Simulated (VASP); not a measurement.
# Rh (P6_3/mmc) in VASP: a series of runs

Rh is run at these levels: LDA; tasks: relaxation of shape and atoms at fixed volume, relaxation of cell and atoms, single point.

All numbers are computed with VASP 6.6.1; they aren't measurements. Logs are shortened: lines on timing, memory, paths and dates and some standing lists are left out, and cuts for length are marked.

### Step 1. The cell of the first run

Symmetry: P6_3/mmc, No. 194, hexagonal system. The conventional cell has a = 2.654 Å, b = 2.654 Å, c = 4.277 Å, α = 90.00°, β = 90.00°, γ = 120.00°. Rh (site symmetry -6m2) has 12 Rh at 2.63 to 2.65 Å within 3.5 Å.

This isn't the form of Rh at room conditions, which is fcc.

### Step 2. Relaxation of shape and atoms at fixed volume, LDA (13.05 Å³/atom)

INCAR

```
SYSTEM = Rh
PREC     = Accurate       ! precision mode
ENCUT    = 600            ! plane-wave cutoff, eV
EDIFF    = 1E-6           ! SCF threshold, eV
ISMEAR   = -1             ! smearing method
SIGMA    = 0.15           ! smearing width, eV
LREAL    = .FALSE.        ! projectors in reciprocal space
LASPH    = .TRUE.         ! aspherical terms in the spheres
NELM     = 80             ! most SCF steps
ALGO     = Fast           ! electronic algorithm
ISIF     = 4              ! what is computed and relaxed
LWAVE    = .FALSE.        ! write WAVECAR
LCHARG   = .FALSE.        ! write CHGCAR
IBRION   = 2              ! ionic algorithm
NSW      = 80             ! ionic steps
EDIFFG   = -0.001         ! ionic threshold
```

KPOINTS

```
Automatic mesh
0
G
  18 18 10
  0 0 0
```

POSCAR

```
Rh
1.0
    2.6543863550      0.0000000000      0.0000000000
   -1.3271931775      2.2987660149      0.0000000000
    0.0000000000      0.0000000000      4.2773473127
Rh
2
Direct
    0.6666666667      0.3333333333      0.7500000000
    0.3333333333      0.6666666667      0.2500000000
```

Potentials or basis: VASP PAW LDA potentials, release 64 (Rh_pv).

Started as:

```console
cat potpaw_LDA.64/Rh_pv/POTCAR > POTCAR
mpirun -np 1 vasp_std > vasp.out
```

OUTCAR:

```text
SYSTEM = Rh
   PREC = Accurate
   ENCUT = 600
   EDIFF = 1E-6
   ISMEAR = -1
   LREAL = .FALSE.
   LASPH = .TRUE.
   NELM = 80
   ISIF = 4
   IBRION = 2
   NSW = 80
   EDIFFG = -0.001

 ion  position               nearest neighbor table
   1  0.667  0.333  0.750-   2 2.63   2 2.63   2 2.63   2 2.63   2 2.63   2 2.63
   2  0.333  0.667  0.250-   1 2.63   1 2.63   1 2.63   1 2.63   1 2.63   1 2.63

  LATTYP: Found a hexagonal cell.
 ALAT       =     2.6543863550
 C/A-ratio  =     1.6114260475

  Lattice vectors:

 A1 = (   2.6543863550,   0.0000000000,   0.0000000000)
 A2 = (  -1.3271931775,   2.2987660149,   0.0000000000)
 A3 = (   0.0000000000,   0.0000000000,   4.2773473127)

Analysis of symmetry for initial positions (statically):
=====================================================================
 Subroutine PRICEL returns:
 Original cell was already a primitive cell.

 Routine SETGRP: Setting up the symmetry group for a
 hexagonal supercell.

 Subroutine GETGRP returns: Found 24 space group operations
 (whereof 12 operations were pure point group operations)
 out of a pool of 24 trial point group operations.

The static configuration has the point symmetry D_3d.
 The point group associated with its full space group is D_6h.

Analysis of symmetry for dynamics (positions and initial velocities):
=====================================================================
 Subroutine PRICEL returns:
 Original cell was already a primitive cell.

 Routine SETGRP: Setting up the symmetry group for a
 hexagonal supercell.

 Subroutine GETGRP returns: Found 24 space group operations
 (whereof 12 operations were pure point group operations)
 out of a pool of 24 trial point group operations.

The dynamic configuration has the point symmetry D_3d.
 The point group associated with its full space group is D_6h.

 Subroutine INISYM returns: Found 24 space group operations
 (whereof 12 operations are pure point group operations),
 and found     1 'primitive' translations

----------------------------------------------------------------------------------------

                                     Primitive cell

  volume of cell :      26.0996

  direct lattice vectors                    reciprocal lattice vectors
     2.654386355  0.000000000  0.000000000     0.376734908  0.217508001  0.000000000
    -1.327193178  2.298766015  0.000000000     0.000000000  0.435016001  0.000000000
     0.000000000  0.000000000  4.277347313     0.000000000  0.000000000  0.233789760

  length of vectors
     2.654386355  2.654386355  4.277347313     0.435016001  0.435016001  0.233789760

  position of ions in fractional coordinates (direct lattice)
     0.666666667  0.333333333  0.750000000
     0.333333333  0.666666667  0.250000000

  ion indices of the primitive-cell ions
   primitive index   ion index
                 1           1
                 2           2

----------------------------------------------------------------------------------------

 KPOINTS: Automatic mesh

Automatic generation of k-mesh.
 Grid dimensions read from file:
 generate k-points for:   18   18   10

 Generating k-lattice:

  Cartesian coordinates                     Fractional coordinates (reciprocal lattice)
     0.020929717  0.012083778  0.000000000     0.055555556  0.000000000  0.000000000
     0.000000000  0.024167556  0.000000000     0.000000000  0.055555556  0.000000000
     0.000000000  0.000000000  0.023378976     0.000000000  0.000000000  0.100000000

  Length of vectors
     0.024167556  0.024167556  0.023378976

  Shift w.r.t. Gamma in fractional coordinates (k-lattice)
     0.000000000  0.000000000  0.000000000

 Subroutine IBZKPT returns following result:
 ===========================================

 Found    222 irreducible k-points:

 Following reciprocal coordinates:
            Coordinates               Weight
  0.000000  0.000000  0.000000      1.000000
  0.055556 -0.000000  0.000000      6.000000
  0.111111 -0.000000  0.000000      6.000000
  0.166667 -0.000000  0.000000      6.000000
  0.222222  0.000000  0.000000      6.000000
  0.277778  0.000000  0.000000      6.000000
[... 16 lines left out ...]
  0.333333  0.111111  0.000000     12.000000
  0.388889  0.111111  0.000000     12.000000
 [... further k-points ...]
   k-points           NKPTS =    222   k-points in BZ     NKDIM =    222   number of bands    NBANDS=     19
   number of dos      NEDOS =    301   number of ions     NIONS =      2
   total plane-waves  NPLWV =  20736
   dimension x,y,z NGX =    24 NGY =   24 NGZ =   36
   dimension x,y,z NGXF=    48 NGYF=   48 NGZF=   72
   ions per type =               2
   NGX,Y,Z   is equivalent  to a cutoff of  15.03, 15.03, 13.99 a.u.
   NGXF,Y,Z  is equivalent  to a cutoff of  30.06, 30.06, 27.98 a.u.
 SYSTEM =  Rh
   PREC   = accura    normal or accurate (medium, high low for compatibility)
   ISTART =      0    job   : 0-new  1-cont  2-samecut
   ICHARG =      2    charge: 1-file 2-atom 10-const
   ISPIN  =      1    spin polarized calculation?
   LNONCOLLINEAR =      F non collinear calculations
   LSORBIT =      F    spin-orbit coupling
   LASPH  =      T    aspherical Exc in radial PAW
   ENCUT  =  600.0 eV  44.10 Ry    6.64 a.u.   5.30  5.30  8.54*2*pi/ulx,y,z
   NELM   =     80;   NELMIN=  2; NELMDL= -5     # of ELM steps
   EDIFF  = 0.1E-05   stopping-criterion for ELM
   LREAL  =      F    real-space projection
   EDIFFG = -.1E-02   stopping-criterion for IOM
   NSW    =     80    number of steps for IOM
   IBRION =      2    ionic relax: 0-MD 1-quasi-New 2-CG
   NFREE  =      1    steps in history (QN), initial steepest desc. (CG)
   ISIF   =      4    stress and relaxation
   ISYM   =      2    0-nonsym 1-usesym 2-fastsym
   POTIM  = 0.5000    time-step for ionic-motion
   TEBEG  =    0.0;   TEEND  =   0.0 temperature during run
   PSTRESS=    0.0 pullay stress
   NELECT =      30.0000    total number of electrons
   NUPDOWN=      -1.0000    fix difference up-down
   EMIN   =  10.00;   EMAX   =-10.00  energy-range for DOS
   EFERMI =   0.00;   METHOD = LEGACY
   ISMEAR =    -1;   SIGMA  =   0.15  broadening in eV -4-tet -1-fermi 0-gaus
   EFERMI_NEDOS =   21; number of points for ismear=-14 and -15
   IALGO  =     68    algorithm
   IMIX   =      4    mixing-type and parameters
     AMIX     =   0.40;   BMIX     =  1.00
     AMIX_MAG =   1.60;   BMIX_MAG =  1.00
  volume/ion in A,a.u.               =      13.05        88.06
  Fermi-wavevector in a.u.,A,eV,Ry     =   1.714895  3.240681 40.012879  2.940864
  Thomas-Fermi vector in A             =   2.792368
   LORBIT       =      0    0 simple, 1 ext, 2 COOP (PROOUT), +10 PAW based schemes
   GGA     = CA    functional components
   LHFCALC =     F    Hartree Fock is set to
   AEXX    =    0.0000 exact exchange contribution
   IVDW    =     0    specifies the selected vdW correction
   LEPSILON=     F    determine dielectric tensor
   LRPA    =     F    only Hartree local field effects (RPA)
 conjugate gradient relaxation of ions
 non-spin polarized calculation
 RMM-DIIS sequential band-by-band and
  energy-cutoff  :      600.00
  volume of cell :       26.10
 maximum number of plane-waves:       890
 NGX is ok and might be reduce to    24

--------------------------------------- Ionic step        1  -------------------------------------------

 number of electron      29.9999998 magnetization

 Free energy of the ion-electron system (eV)
  ---------------------------------------------------
  ext. energy  EPLUGINS =         0.00000000
  ---------------------------------------------------
  free energy    TOTEN  =       -17.38508264 eV

  energy without entropy =      -17.16601752  energy(sigma->0) =      -17.27555008

------------------------ aborting loop because EDIFF is reached ----------------------------------------

  FORCE on cell =-STRESS in cart. coord.  units (eV):
  Direction    XX          YY          ZZ          XY          YZ          ZX
  --------------------------------------------------------------------------------------
  -------------------------------------------------------------------------------------
  Total        1.1918352      1.1918352      1.2342276     -0.0000000     -0.0000000     -0.0000000
  in kB       73.1633148     73.1633148     75.7656614     -0.0000000     -0.0000000     -0.0000000
  external PRESSURE =      74.0307637 kB  Pullay stress =       0.0000000 kB
[... 89 lines left out ...]
  FREE ENERGIE OF THE ION-ELECTRON SYSTEM (eV)
  ---------------------------------------------------
  free  energy   TOTEN  =       -17.3850918595 eV

  energy  without entropy=      -17.1660660396  energy(sigma->0) =      -17.27557895

[... ionic steps 4 to 27 ...]

--------------------------------------- Ionic step       28  -------------------------------------------

 number of electron      29.9999998 magnetization

------------------------ aborting loop because EDIFF is reached ----------------------------------------

  FORCE on cell =-STRESS in cart. coord.  units (eV):
  Direction    XX          YY          ZZ          XY          YZ          ZX
  --------------------------------------------------------------------------------------
  -------------------------------------------------------------------------------------
  Total        1.2076830      1.2076830      1.2170424      0.0000000      0.0000000      0.0000000
  in kB       74.1361638     74.1361638     74.7107129      0.0000000      0.0000000      0.0000000
  external PRESSURE =      74.3276801 kB  Pullay stress =       0.0000000 kB
[... 57 lines left out ...]
  energy  without entropy=      -17.1660600062  energy(sigma->0) =      -17.27557734

--------------------------------------- Ionic step       30  -------------------------------------------

 number of electron      29.9999998 magnetization

 Free energy of the ion-electron system (eV)
  ---------------------------------------------------
  ext. energy  EPLUGINS =         0.00000000
  ---------------------------------------------------
  free energy    TOTEN  =       -17.38509444 eV

  energy without entropy =      -17.16605824  energy(sigma->0) =      -17.27557634

 E-fermi :  12.7935     XC(G=0): -14.6840

 val. band max:       12.7923128909   @ k =   0.4444   0.0556   0.4000
 cond. band min:      12.7982997123   @ k =   0.3889   0.0000   0.2000
 fundamental gap:      0.0059868215
 Fermi energy:        12.7934518184

 k-point     1 :       0.0000    0.0000    0.0000
  band No.  band energies     occupation
      1     -34.4479      2.00000
      2     -33.6520      2.00000
      3     -33.6520      2.00000
      4     -33.5282      2.00000
      5     -33.5211      2.00000
      6     -33.5211      2.00000
[... 11 lines left out ...]
     18      13.4678      0.02207
     19      21.9607      0.00000
[... 489 lines left out ...]
      3     -34.0527      2.00000
      4     -33.8859      2.00000
      5     -33.7520      2.00000
      6     -33.6821      2.00000
[... 11 lines left out ...]
     18      19.5459      0.00000
     19      23.5071      0.00000

 [... further k-points ...]

------------------------ aborting loop because EDIFF is reached ----------------------------------------

  FORCE on cell =-STRESS in cart. coord.  units (eV):
  Direction    XX          YY          ZZ          XY          YZ          ZX
  --------------------------------------------------------------------------------------
  -------------------------------------------------------------------------------------
  Total        1.2123712      1.2123712      1.2093935      0.0000000      0.0000000      0.0000000
  in kB       74.4239586     74.4239586     74.2411648      0.0000000      0.0000000      0.0000000
  external PRESSURE =      74.3630273 kB  Pullay stress =       0.0000000 kB
[... 17 lines left out ...]
  FREE ENERGIE OF THE ION-ELECTRON SYSTEM (eV)
  ---------------------------------------------------
  free  energy   TOTEN  =       -17.3850944385 eV

  energy  without entropy=      -17.1660582448  energy(sigma->0) =      -17.27557634

 reached required accuracy - stopping structural energy minimisation
```

Wall time 4.8 min (1 thread of Intel Xeon 6975P-C (Granite Rapids), shared host); peak memory 0.23 GiB.

Results:

* Free energy: -17.3851 eV
* Energy gained by relaxing: 0.0 meV/atom
* Ionic steps: 30
* Pressure after relaxing: 7.4 GPa
* Band gap on the k mesh: zero (bands 15 and 16 overlap by 2.66 eV)

Final structure:
```cif
data_structure
_symmetry_space_group_name_H-M 'P 1'
_symmetry_Int_Tables_number 1
_cell_length_a 2.6536
_cell_length_b 2.6536
_cell_length_c 4.2799
_cell_angle_alpha 90.000
_cell_angle_beta 90.000
_cell_angle_gamma 120.000
_cell_volume 26.10
loop_
_atom_site_label
_atom_site_type_symbol
_atom_site_fract_x
_atom_site_fract_y
_atom_site_fract_z
_atom_site_occupancy
Rh1 Rh 0.66667 0.33333 0.75000 1
Rh2 Rh 0.33333 0.66667 0.25000 1
```

Levels at points of the mesh, in eV from the Fermi level:
```tsv
k point	band 11	band 12	band 13	band 14	band 15	band 16	band 17	band 18	band 19
(0.00, 0.00, 0.00)	-3.31	-2.73	-2.73	-2.09	-2.09	0.17	0.17	0.67	9.17
(0.50, 0.00, 0.00)	-2.92	-2.42	-2.35	0.48	0.74	0.83	3.21	5.41	10.68
(0.00, 0.00, 0.50)	-3.43	-3.43	-3.43	-3.43	-0.45	-0.45	-0.45	-0.45	15.02
(0.50, 0.00, 0.50)	-1.83	-1.83	-0.35	-0.35	0.69	0.69	2.75	2.75	9.83
```

### Step 3. Relaxation of cell and atoms, LDA

This run uses another cell than the first one, of 13.27 Å³/atom.

INCAR

```
  ALGO = Fast
  EDIFF = 1E-6
  EDIFFG = -0.001
  ENCUT = 600
  GGA = CA
  IBRION = 2
  ISIF = 3
  ISMEAR = -1
  LASPH = T
  LCHARG = F
  LREAL = F
  LWAVE = F
  NELM = 100
  NSW = 80
  PREC = Accurate
  SIGMA = 0.15
```

KPOINTS

```
k-points
0
Gamma
  18 18 10
```

POSCAR

```
Rh
1.0
    2.6699684003      0.0000000000      0.0000000000
   -1.3349842001      2.3122604620      0.0000000000
    0.0000000000      0.0000000000      4.2988893628
Rh
2
Direct
    0.6666666667      0.3333333333      0.7500000000
    0.3333333333      0.6666666667      0.2500000000
```

Potentials or basis: VASP PAW LDA potentials, release 64 (Rh_pv).

Started as:

```console
cat potpaw_LDA.64/Rh_pv/POTCAR > POTCAR
mpirun -np 1 vasp_std > vasp.out
```

Run time: 4.3 min. Hardware: 1 thread of Intel Xeon 6975P-C (Granite Rapids), shared host; peak memory 0.23 GiB.

Results (log left out):

```yaml
Free_energy: -17.3994 eV
Relaxed_volume: 13.35 Å³/atom
Relaxed_cell: a = 2.675 Å, b = 2.675 Å, c = 4.310 Å, α = 90.00°, β = 90.00°, γ = 120.00°
Space_group_after_relaxing_to_0.1_Å: P6_3/mmc (No. 194)
Energy_gained_by_relaxing: 0.5 meV/atom
Ionic_steps: 18
Pressure_after_relaxing: 0.0 GPa
Band_gap_on_the_k_mesh: zero (bands 15 and 16 overlap by 2.57 eV)
```

The path:
```
step  energy change (eV)  largest force (eV/Å)  pressure (GPa)  volume (Å³)
   1              0.0000                0.0000            1.87        26.54
   2              0.0058                0.0000           -4.67        27.14
   3             -0.0010                0.0000           -0.05        26.70
   4             -0.0010                0.0000            0.07        26.70
   5             -0.0010                0.0000            0.04        26.70
   6             -0.0010                0.0000            0.05        26.70
   7             -0.0010                0.0000            0.06        26.70
   8             -0.0010                0.0000            0.06        26.70
   9             -0.0010                0.0000            0.03        26.71
  10             -0.0009                0.0000           -0.17        26.73
  11             -0.0010                0.0000           -0.30        26.72
  12             -0.0010                0.0000           -0.13        26.71
  13             -0.0010                0.0000           -0.13        26.70
  14             -0.0010                0.0000            0.25        26.68
  15             -0.0010                0.0000            0.23        26.70
  16             -0.0010                0.0000           -0.04        26.70
  17             -0.0010                0.0000           -0.01        26.70
  18             -0.0010                0.0000            0.00        26.70
```

Final structure:
```xyz
2
Lattice="2.6745 0.0000 0.0000 -1.3373 2.3162 0.0000 0.0000 0.0000 4.3100" Properties=species:S:1:pos:R:3 pbc="T T T"
Rh    1.3373    0.7721    3.2325
Rh    0.0000    1.5441    1.0775
```

Levels at points of the mesh, in eV from the Fermi level:
```tsv
k point	band 12	band 13	band 14	band 15	band 16	band 17	band 18	band 19
(0.00, 0.00, 0.00)	-2.63	-2.63	-2.02	-2.02	0.17	0.17	0.71	8.94
(0.50, 0.00, 0.00)	-2.33	-2.28	0.46	0.71	0.79	3.13	5.28	10.50
(0.00, 0.00, 0.50)	-3.31	-3.31	-3.31	-0.44	-0.44	-0.44	-0.44	14.97
(0.50, 0.00, 0.50)	-1.76	-0.33	-0.33	0.66	0.66	2.71	2.71	9.59
```

[end of part 1 of 2]
